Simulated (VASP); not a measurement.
V3F:

```
CELL_PARAMETERS angstrom
3.63911 0.00000 0.00000
0.00000 3.63911 0.00000
0.00000 0.00000 3.63911
ATOMIC_POSITIONS crystal
V 0.00000 0.50000 0.50000
V 0.50000 0.00000 0.50000
V 0.50000 0.50000 0.00000
F 0.00000 0.00000 0.00000
```

| Item | Value |
| --- | --- |
| Program | VASP 6.6.1 |
| Task | relaxation of cell and atoms |
| Functional | PBE |
| Potentials or basis | VASP PAW PBE potentials, release 64 (V_sv, F) |
| Cutoff | 600 eV |
| k mesh | 6 × 6 × 6 |
| Occupations | gaussian, width 0.1 eV |
| Spin | no spin polarisation |

At the start: pressure 10.2 GPa; volume 12.05 Å³/atom.

Question: Where does the relaxation end?

Answer: Over 3 steps the energy falls by 24.8 meV/atom and the volume is 12.87 Å³/atom (+6.8 %); space group Pm-3m (No. 221, to 0.1 Å) before and after.

The path:
```csv
step,energy change (eV),largest force (eV/Å),pressure (GPa),volume (Å³)
1,0.0000,0.0000,10.21,48.19
2,-0.0597,0.0000,-5.42,53.75
3,-0.0992,0.0000,-0.03,51.49
```

Final structure:
```
V F
1.0
     3.72025    0.00000    0.00000
     0.00000    3.72025    0.00000
     0.00000    0.00000    3.72025
V F
3 1
Cartesian
  0.0000 1.8601 1.8601
  1.8601 0.0000 1.8601
  1.8601 1.8601 0.0000
  0.0000 0.0000 0.0000
```

Caveat: the run has no spin polarisation.

Time and hardware: the PBE cell relaxation behind this (4 atoms in its input) took 38 s of wall time on one MPI rank of Intel Xeon 6975P-C (Granite Rapids). Launch command: `mpirun -np 1 vasp_std > vasp.out`. The host was shared, so the time is rough.
